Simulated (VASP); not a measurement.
Wanted: the native input for a VASP 6.6.1 run.

- Task: relaxation of shape and atoms at fixed volume
- Functional: r2SCAN
- Potentials or basis: VASP PAW PBE potentials, release 64 (Ra_sv, S)
- Cutoff: 600 eV
- k mesh: 6 × 6 × 6
- Occupations: gaussian, width 0.05 eV
- Spin: no spin polarisation
- Dipole correction: no
- Further INCAR settings: ALGO = Normal; EDIFF = 1e-06; IBRION = 2; EDIFFG = -0.01; NSW = 60; ISIF = 4

The system is RaS.

```
CELL_PARAMETERS angstrom
4.59353 0.00000 0.00000
-2.29676 3.97811 0.00000
0.00000 0.00000 4.17566
ATOMIC_POSITIONS crystal
Ra 0.00000 0.00000 0.00000
S 0.66667 0.33333 0.50000
```

These files were run (other wordings do the same):

POSCAR

```
RaS
1.0
    4.5935288243      0.0000000000      0.0000000000
   -2.2967644121      3.9781126548      0.0000000000
    0.0000000000      0.0000000000      4.1756591749
Ra S
1 1
Direct
    0.0000000000      0.0000000000      0.0000000000
    0.6666666667      0.3333333333      0.5000000000
```

INCAR.step1

```
SYSTEM = RaS
  ALGO = Normal
  EDIFF = 1E-4
  ENCUT = 600
  GGA = PE
  ISMEAR = 0
  LASPH = .True.
  LCHARG = .False.
  LREAL = .False.
  LWAVE = .True.
  NELM = 100
  PREC = Accurate
  SIGMA = 0.05
```

INCAR.step2

```
SYSTEM = RaS
  ALGO = Normal
  EDIFF = 1E-6
  EDIFFG = -0.01
  ENCUT = 600
  IBRION = 2
  ISIF = 4
  ISMEAR = 0
  ISTART = 1
  LASPH = .True.
  LCHARG = .False.
  LMIXTAU = .True.
  LREAL = .False.
  LWAVE = .False.
  METAGGA = R2SCAN
  NELM = 100
  NSW = 60
  PREC = Accurate
  SIGMA = 0.05
```

KPOINTS

```
k-points
0
Gamma
  6 6 6
  0 0 0
```

Potentials or basis: VASP PAW PBE potentials, release 64 (Ra_sv, S).

Launch:

```sh
$ cat potpaw_PBE.64/Ra_sv/POTCAR potpaw_PBE.64/S/POTCAR > POTCAR
$ cp INCAR.step1 INCAR
$ mpirun -np 1 vasp_std > vasp.out
$ cp INCAR.step2 INCAR
$ mpirun -np 1 vasp_std > vasp.out
```

Results of the run:

```json
{
 "Energy gained by relaxing": "0.1 meV/atom",
 "Ionic steps": "2",
 "Pressure after relaxing": "-2.3 GPa",
 "Band gap on the k mesh": "2.37 eV"
}
```

Caveat: the PAW data sets were made with another functional, which shifts forces and pressure a little; spin-orbit coupling is left out, which moves the levels of the heavy elements.

It took 91 s on 1 thread of Intel(R) Xeon(R) 6975P-C (Granite Rapids), with other jobs on the host, peak memory 0.28 GiB.
